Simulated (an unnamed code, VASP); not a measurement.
**Two plane-wave programs on CuO**

```xyz
4
Lattice="2.3418 -1.7113 0.0000 2.3418 1.7113 0.0000 -0.8500 0.0000 5.0579" Properties=species:S:1:pos:R:3 pbc="T T T"
Cu    0.7459   -0.8557    2.5289
Cu    1.1709    0.8557    0.0000
O     1.7043    0.2793    3.7934
O     2.1293   -0.2793    1.2645
```

Alike in both runs: functional revPBE; k mesh 10 × 10 × 5; occupations fermi-dirac, width 0.05 eV; no spin polarisation.

```csv
,VASP,unnamed code
version,VASP 6.6.1,unnamed code
potentials or method,"VASP PAW PBE potentials, release 64 (Cu_sv_GW, O)",unnamed-code PAW
plane-wave cutoff (eV),820,420
valence electrons in the cell,50,50
task,single point,band structure
```

The unnamed code gave:

| Item | Value |
| --- | --- |
| gap on the k mesh at the Fermi level (eV) | none |
| pressure (GPa) | 9.8 |
| traceless stress, the component that is largest in VASP (GPa) | -1.48 |
| rms of the force components (eV/Å) | 0.086 |

Problem. What did VASP give for the same quantities?

Solution. gap on the k mesh at the Fermi level (eV): none; pressure (GPa): 9.0; traceless stress, the component that is largest in VASP (GPa): -1.45; rms of the force components (eV/Å): 0.084.

VASP's potentials were made for PBE, not for revPBE. Atom by atom the forces differ by 0.002 eV/Å (rms over components). A gap of «none» marks a metal or a gap that the smearing closes. With one functional, cell and mesh, what is left measures potentials, basis and numerics.

How long it took:

|  | VASP | unnamed code |
| --- | --- | --- |
| wall time | not given | 18 s |
| run on | 1 core | 2 threads |
| processor | Intel Xeon 6975P-C (Granite Rapids) | Intel Xeon at 2.5 GHz (Skylake/Cascade Lake) |
| launch command | `mpirun -np 1 vasp_std > vasp.out` | `dft run input.yaml --threads 2 --pin off --max-ram 5632MiB --backend cpu --events-out ev --progress --plain --runs-dir out` |

Each run was timed once on a shared host, so it is rough. A time includes anything else that the run computed. The unnamed code was a development build. These times show the scale of the cost.
